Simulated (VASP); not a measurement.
# GaP: single point with PBE

GaP:

```xyz
8
Lattice="5.5051 0.0000 0.0000 0.0000 -5.5051 0.0000 0.0000 0.0000 -5.5051" Properties=species:S:1:pos:R:3 pbc="T T T"
Ga    0.0000    0.0000    0.0000
Ga    2.7525   -2.7525    0.0000
Ga    2.7525    0.0000   -2.7525
Ga    0.0000   -2.7525   -2.7525
P     4.0595   -4.1981   -4.1981
P     1.3763   -1.3763   -4.1288
P     1.3763   -4.1288   -1.3763
P     4.1288   -1.3763   -1.3763
```

This cell differs from its parent crystal: atom 5 (P) moved -0.120 Å along Cartesian [1 1 1].

```json
{
 "Program": "VASP 6.6.1",
 "Task": "single point",
 "Functional": "PBE",
 "Potentials or basis": "VASP PAW PBE potentials, release 64 (Ga_d, P)",
 "Cutoff": "500 eV",
 "k mesh": "6 × 6 × 6",
 "Occupations": "gaussian, width 0.05 eV",
 "Spin": "no spin polarisation"
}
```

* Pressure: 0.1 GPa
* Largest force: 1.146 eV/Å
* Band gap on the k mesh: 1.40 eV

Forces on the atoms (eV/Å):
```
Ga   0.099 -0.157 -0.157
Ga  -0.157  0.099 -0.157
Ga  -0.157 -0.157  0.099
Ga  -0.312 -0.312 -0.312
P    0.662  0.662  0.662
P   -0.080 -0.080  0.024
P   -0.080  0.024 -0.080
P    0.024 -0.080 -0.080
```

Stress tensor (GPa, compression positive):
```
 0.07 -0.36 -0.36
-0.36  0.07 -0.36
-0.36 -0.36  0.07
```

Levels at points of the mesh, in eV from the valence-band top:
| k point | band 33 | band 34 | band 35 | band 36 | band 37 | band 38 | band 39 | band 40 |
| --- | --- | --- | --- | --- | --- | --- | --- | --- |
| (0.00, 0.00, 0.00) | -2.59 | -0.16 | -0.16 | 0.00 | 1.47 | 1.58 | 1.60 | 1.60 |
| (0.50, 0.00, 0.00) | -1.80 | -1.74 | -1.69 | -1.61 | 2.09 | 2.11 | 3.52 | 3.55 |
| (0.50, 0.50, 0.00) | -1.37 | -1.26 | -1.21 | -1.16 | 2.93 | 2.97 | 3.00 | 3.09 |
| (0.50, 0.50, 0.50) | -1.17 | -1.16 | -1.16 | -0.96 | 1.40 | 1.48 | 1.52 | 1.52 |

Run time: 3.3 min on 1 thread of Intel(R) Xeon(R) 6975P-C (Granite Rapids), with other jobs on the host, peak memory 0.33 GiB.

Caveat: the cell differs from its parent crystal (atom 5 (P) moved -0.120 Å along Cartesian [1 1 1]); forces of over 1 eV/Å act on the atoms, so gaps and moduli don't describe the material at rest. A k mesh can miss the band edges.
